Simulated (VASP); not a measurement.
# Nb (Fm-3m) in VASP: single point with PBE

Aim: the single point of Nb with PBE.

All numbers are computed with VASP 6.6.1; they aren't measurements. Logs are shortened: lines on timing, memory, paths and dates and some standing lists are left out, and cuts for length are marked.

## Step 1: The cell of the first run

The structure is cubic, space group Fm-3m (No. 225). Conventional cell: a = 4.219 Å, b = 4.219 Å, c = 4.219 Å, α = 90.00°, β = 90.00°, γ = 90.00°. Nb (site symmetry m-3m) has 12 Nb at 2.98 Å within 3.9 Å.

This isn't the form of Nb at room conditions, which is bcc.

## Step 2: Single point, PBE (18.78 Å³/atom)

POSCAR

```
Nb
1.0
    0.0000000000      2.1095338767      2.1095338767
    2.1095338767      0.0000000000      2.1095338767
    2.1095338767      2.1095338767      0.0000000000
Nb
1
Direct
    0.0000000000      0.0000000000      0.0000000000
```

INCAR.step1

```
SYSTEM = Nb
  PREC = Accurate
  ENCUT = 400
  EDIFF = 1E-6
  ISMEAR = -1
  SIGMA = 0.08
  LREAL = .False.
  LASPH = .True.
  NELM = 120
  ALGO = Normal
  ISIF = 2
  LWAVE = .False.
  LCHARG = .True.
  LMAXMIX = 4
  GGA = PE
  NBANDS = 12
  GGA_COMPAT = .False.
  NEDOS = 2001
  LORBIT = 11
```

KPOINTS.step1

```
Automatic mesh
0
Gamma
  17 17 17
  0 0 0
```

INCAR.step2

```
SYSTEM = Nb
  PREC = Accurate
  ENCUT = 400
  EDIFF = 1E-6
  ISMEAR = -5
  SIGMA = 0.08
  LREAL = .False.
  LASPH = .True.
  NELM = 120
  ALGO = Normal
  ISIF = 2
  LWAVE = .False.
  LCHARG = .False.
  LMAXMIX = 4
  GGA = PE
  LORBIT = 11
  NEDOS = 2001
  ICHARG = 11
  GGA_COMPAT = .False.
```

KPOINTS.step2

```
Automatic mesh
0
Gamma
  26 26 26
  0 0 0
```

Potentials or basis: VASP PAW PBE potentials, release 64 (Nb_sv).

Started as:

```sh
$ cat potpaw_PBE.64/Nb_sv/POTCAR > POTCAR
$ cp INCAR.step1 INCAR
$ cp KPOINTS.step1 KPOINTS
$ mpirun -np 1 vasp_std > vasp.out
$ cp INCAR.step2 INCAR
$ cp KPOINTS.step2 KPOINTS
$ mpirun -np 1 vasp_std > vasp.out
```

OUTCAR:

```text
SYSTEM = Nb
   PREC = Accurate
   ENCUT = 400
   EDIFF = 1E-6
   ISMEAR = -5
   LREAL = .False.
   LASPH = .True.
   NELM = 120
   ISIF = 2
   GGA = PE
   LORBIT = 11
   ICHARG = 11

 ion  position               nearest neighbor table
   1  0.000  0.000  0.000-

  LATTYP: Found a face centered cubic cell.
 ALAT       =     4.2190677534

  Lattice vectors:

 A1 = (   0.0000000000,   2.1095338767,   2.1095338767)
 A2 = (   2.1095338767,   0.0000000000,   2.1095338767)
 A3 = (   2.1095338767,   2.1095338767,   0.0000000000)

Analysis of symmetry for initial positions (statically):
=====================================================================
 Subroutine PRICEL returns:
 Original cell was already a primitive cell.

 Routine SETGRP: Setting up the symmetry group for a
 face centered cubic supercell.

 Subroutine GETGRP returns: Found 48 space group operations
 (whereof 48 operations were pure point group operations)
 out of a pool of 48 trial point group operations.

The static configuration has the point symmetry O_h .

Analysis of symmetry for dynamics (positions and initial velocities):
=====================================================================
 Subroutine PRICEL returns:
 Original cell was already a primitive cell.

 Routine SETGRP: Setting up the symmetry group for a
 face centered cubic supercell.

 Subroutine GETGRP returns: Found 48 space group operations
 (whereof 48 operations were pure point group operations)
 out of a pool of 48 trial point group operations.

The dynamic configuration has the point symmetry O_h .

 Subroutine INISYM returns: Found 48 space group operations
 (whereof 48 operations are pure point group operations),
 and found     1 'primitive' translations

----------------------------------------------------------------------------------------

                                     Primitive cell

  volume of cell :      18.7754

  direct lattice vectors                    reciprocal lattice vectors
     0.000000000  2.109533877  2.109533877    -0.237019185  0.237019185  0.237019185
     2.109533877  0.000000000  2.109533877     0.237019185 -0.237019185  0.237019185
     2.109533877  2.109533877  0.000000000     0.237019185  0.237019185 -0.237019185

  length of vectors
     2.983331419  2.983331419  2.983331419     0.410529271  0.410529271  0.410529271

  position of ions in fractional coordinates (direct lattice)
     0.000000000  0.000000000  0.000000000

  ion indices of the primitive-cell ions
   primitive index   ion index
                 1           1

----------------------------------------------------------------------------------------

 KPOINTS: Automatic mesh

Automatic generation of k-mesh.
 Grid dimensions read from file:
 generate k-points for:   26   26   26

 Generating k-lattice:

  Cartesian coordinates                     Fractional coordinates (reciprocal lattice)
    -0.009116122  0.009116122  0.009116122     0.038461538  0.000000000  0.000000000
     0.009116122 -0.009116122  0.009116122     0.000000000  0.038461538  0.000000000
     0.009116122  0.009116122 -0.009116122     0.000000000  0.000000000  0.038461538

  Length of vectors
     0.015789587  0.015789587  0.015789587

  Shift w.r.t. Gamma in fractional coordinates (k-lattice)
     0.000000000  0.000000000  0.000000000

 TETIRR: Found   2360 inequivalent tetrahedra from   105456

 Subroutine IBZKPT returns following result:
 ===========================================

 Found    511 irreducible k-points:

 Following reciprocal coordinates:
            Coordinates               Weight
  0.000000  0.000000  0.000000      1.000000
  0.038462  0.000000  0.000000      8.000000
  0.076923  0.000000  0.000000      8.000000
  0.115385  0.000000  0.000000      8.000000
  0.153846  0.000000  0.000000      8.000000
  0.192308  0.000000  0.000000      8.000000
[... 16 lines left out ...]
  0.346154  0.038462  0.000000     24.000000
  0.384615  0.038462  0.000000     24.000000
 [... further k-points ...]
   k-points           NKPTS =    511   k-points in BZ     NKDIM =    511   number of bands    NBANDS=     10
   number of dos      NEDOS =   2001   number of ions     NIONS =      1
   total plane-waves  NPLWV =   8000
   dimension x,y,z NGX =    20 NGY =   20 NGZ =   20
   dimension x,y,z NGXF=    40 NGYF=   40 NGZF=   40
   ions per type =               1
   NGX,Y,Z   is equivalent  to a cutoff of  11.14, 11.14, 11.14 a.u.
   NGXF,Y,Z  is equivalent  to a cutoff of  22.29, 22.29, 22.29 a.u.
 SYSTEM =  Nb
   PREC   = accura    normal or accurate (medium, high low for compatibility)
   ISTART =      0    job   : 0-new  1-cont  2-samecut
   ICHARG =     11    charge: 1-file 2-atom 10-const
   ISPIN  =      1    spin polarized calculation?
   LNONCOLLINEAR =      F non collinear calculations
   LSORBIT =      F    spin-orbit coupling
   LASPH  =      T    aspherical Exc in radial PAW
   ENCUT  =  400.0 eV  29.40 Ry    5.42 a.u.   4.87  4.87  4.87*2*pi/ulx,y,z
   NELM   =    120;   NELMIN=  2; NELMDL=  0     # of ELM steps
   EDIFF  = 0.1E-05   stopping-criterion for ELM
   LREAL  =      F    real-space projection
   EDIFFG = 0.1E-04   stopping-criterion for IOM
   NSW    =      0    number of steps for IOM
   IBRION =     -1    ionic relax: 0-MD 1-quasi-New 2-CG
   NFREE  =      0    steps in history (QN), initial steepest desc. (CG)
   ISIF   =      2    stress and relaxation
   ISYM   =      2    0-nonsym 1-usesym 2-fastsym
   POTIM  = 0.5000    time-step for ionic-motion
   TEBEG  =    0.0;   TEEND  =   0.0 temperature during run
   PSTRESS=    0.0 pullay stress
   NELECT =      13.0000    total number of electrons
   NUPDOWN=      -1.0000    fix difference up-down
   EMIN   =  10.00;   EMAX   =-10.00  energy-range for DOS
   EFERMI =   0.00;   METHOD = LEGACY
   ISMEAR =    -5;   SIGMA  =   0.08  broadening in eV -4-tet -1-fermi 0-gaus
   EFERMI_NEDOS =   21; number of points for ismear=-14 and -15
   IALGO  =     38    algorithm
   IMIX   =      4    mixing-type and parameters
     AMIX     =   0.40;   BMIX     =  1.00
     AMIX_MAG =   1.60;   BMIX_MAG =  1.00
  volume/ion in A,a.u.               =      18.78       126.70
  Fermi-wavevector in a.u.,A,eV,Ry     =   1.448303  2.736896 28.539332  2.097582
  Thomas-Fermi vector in A             =   2.566159
   LORBIT       =     11    0 simple, 1 ext, 2 COOP (PROOUT), +10 PAW based schemes
   GGA     = PE    functional components
   LHFCALC =     F    Hartree Fock is set to
   AEXX    =    0.0000 exact exchange contribution
   IVDW    =     0    specifies the selected vdW correction
   LEPSILON=     F    determine dielectric tensor
   LRPA    =     F    only Hartree local field effects (RPA)
 non-spin polarized calculation
 Fermi weights with tetrahedron method with Bloechl corrections
  energy-cutoff  :      400.00
  volume of cell :       18.78
 maximum number of plane-waves:       351

 number of electron      12.9999999 magnetization

 Free energy of the ion-electron system (eV)
  ---------------------------------------------------
  ext. energy  EPLUGINS =         0.00000000
  ---------------------------------------------------
  free energy    TOTEN  =        -9.88880281 eV

  energy without entropy =       -9.88880281  energy(sigma->0) =       -9.88880281

 E-fermi :  10.9684     XC(G=0): -12.2888

 val. band max:       10.9858544121   @ k =  -0.3846   0.2308   0.1154
 cond. band min:      10.9630736741   @ k =   0.4231   0.0000   0.0000
 fundamental gap:     -0.0227807380
 Fermi energy:        10.9684346612

 k-point     1 :       0.0000    0.0000    0.0000
  band No.  band energies     occupation
      1     -43.8210      2.00000
      2     -19.2156      2.00000
      3     -19.2156      2.00000
      4     -19.2156      2.00000
      5       4.7598      2.00000
      6      11.0713      0.00000
      7      11.0713      0.00000
      8      11.0713      0.00000
      9      13.6641      0.00000
     10      13.6641      0.00000

 k-point     2 :       0.0385    0.0000    0.0000
  band No.  band energies     occupation
      1     -43.8182      2.00000
      2     -19.2341      2.00000
      3     -19.2179      2.00000
      4     -19.2179      2.00000
      5       4.8154      2.00000
      6      11.0266      0.14680
      7      11.0974      0.00000
      8      11.0974      0.00000
      9      13.6402      0.00000
     10      13.6402      0.00000

 k-point     3 :       0.0769    0.0000    0.0000
  band No.  band energies     occupation
      1     -43.8101      2.00000
      2     -19.2880      2.00000
      3     -19.2245      2.00000
      4     -19.2245      2.00000
      5       4.9790      2.00000
      6      10.9026      2.02340
      7      11.1711      0.00000
      8      11.1711      0.00000
      9      13.5766      0.00000
     10      13.5766      0.00000

 k-point     4 :       0.1154    0.0000    0.0000
  band No.  band energies     occupation
      1     -43.7971      2.00000
      2     -19.3737      2.00000
      3     -19.2353      2.00000
      4     -19.2353      2.00000
      5       5.2402      2.00000
      6      10.7247      2.00000
      7      11.2771      0.00000
      8      11.2771      0.00000
      9      13.4977      0.00000
     10      13.4977      0.00000

 k-point     5 :       0.1538    0.0000    0.0000
  band No.  band energies     occupation
      1     -43.7800      2.00000
      2     -19.4853      2.00000
      3     -19.2493      2.00000
      4     -19.2493      2.00000
      5       5.5814      2.00000
      6      10.5300      2.00000
      7      11.3876      0.00000
      8      11.3876      0.00000
      9      13.4442      0.00000
     10      13.4442      0.00000

 k-point     6 :       0.1923    0.0000    0.0000
  band No.  band energies     occupation
      1     -43.7595      2.00000
      2     -19.6154      2.00000
      3     -19.2658      2.00000
      4     -19.2658      2.00000
      5       5.9731      2.00000
      6      10.3626      2.00000
      7      11.4616      0.00000
      8      11.4616      0.00000
      9      13.4681      0.00000
     10      13.4681      0.00000
[... 183 lines left out ...]
 k-point    21 :       0.2692    0.0385    0.0000
  band No.  band energies     occupation
      1     -43.7197      2.00000
      2     -19.8527      2.00000
      3     -19.3129      2.00000
      4     -19.2936      2.00000
      5       6.6586      2.00000
      6      10.2266      2.00000
      7      11.3985      0.00000
      8      11.4761      0.00000
      9      13.5462      0.00000
     10      14.0373      0.00000

 k-point    22 :       0.3077    0.0385    0.0000
  band No.  band energies     occupation
      1     -43.6968      2.00000
      2     -19.9905      2.00000
      3     -19.3305      2.00000
      4     -19.3129      2.00000
      5       6.9462      2.00000
      6      10.3783      2.00000
      7      11.2755      0.00000
      8      11.3829      0.00000
      9      13.9025      0.00000
     10      14.3569      0.00000

 k-point    23 :       0.3462    0.0385    0.0000
  band No.  band energies     occupation
      1     -43.6753      2.00000
      2     -20.1170      2.00000
      3     -19.3462      2.00000
      4     -19.3316      2.00000
      5       7.1175      2.00000
      6      10.6988      2.05872
      7      11.1420      0.00000
      8      11.2651      0.00000
      9      14.3231      0.00000
     10      14.7194      0.00000

 k-point    24 :       0.3846    0.0385    0.0000
  band No.  band energies     occupation
      1     -43.6566      2.00000
      2     -20.2256      2.00000
      3     -19.3588      2.00000
      4     -19.3485      2.00000
      5       7.1897      2.00000
      6      10.9815      1.43257
      7      11.1473      0.00000
      8      11.1794      0.00000
      9      14.7623      0.00000
     10      15.0772      0.00000

 [... further k-points ...]

------------------------ aborting loop because EDIFF is reached ----------------------------------------

  FORCE on cell =-STRESS in cart. coord.  units (eV):
  Direction    XX          YY          ZZ          XY          YZ          ZX
  --------------------------------------------------------------------------------------
  -------------------------------------------------------------------------------------
  Total       -0.1600151     -0.1600151     -0.1600151      0.0000000      0.0000000      0.0000000
  in kB      -13.6546933    -13.6546933    -13.6546933      0.0000000      0.0000000      0.0000000
  external PRESSURE =     -13.6546933 kB  Pullay stress =       0.0000000 kB

 VOLUME and BASIS-vectors are now :
 -----------------------------------------------------------------------------
  energy-cutoff  :      400.00
  volume of cell :       18.78
      direct lattice vectors                 reciprocal lattice vectors
     0.000000000  2.109533877  2.109533877    -0.237019185  0.237019185  0.237019185
     2.109533877  0.000000000  2.109533877     0.237019185 -0.237019185  0.237019185
     2.109533877  2.109533877  0.000000000     0.237019185  0.237019185 -0.237019185

 POSITION                                       TOTAL-FORCE (eV/Angst)
 -----------------------------------------------------------------------------------
      0.00000      0.00000      0.00000         0.000000      0.000000      0.000000
 -----------------------------------------------------------------------------------
    total drift:                                0.000000      0.000000      0.000000

  FREE ENERGIE OF THE ION-ELECTRON SYSTEM (eV)
  ---------------------------------------------------
  free  energy   TOTEN  =        -9.8888028098 eV

  energy  without entropy=       -9.8888028098  energy(sigma->0) =       -9.88880281

 total charge

# of ion       s       p       d       tot
------------------------------------------
    1        2.221   6.004   2.428  10.654
```

It took 54 s on 1 thread of Intel Xeon 8481C, shared host; peak memory 0.18 GiB.

What came out:

- Valence electrons inside the program's atomic spheres: Nb 10.65

Levels at points of the mesh, in eV from the Fermi level:
```
           k point  band 4  band 5  band 6  band 7  band 8  band 9
(0.00, 0.00, 0.00)  -30.18   -6.21    0.10    0.10    0.10    2.70
(0.50, 0.00, 0.00)  -30.34   -3.83   -0.08   -0.08    1.36    4.65
(0.50, 0.50, 0.00)  -30.61   -4.05   -3.32    3.58    4.64    5.21
```
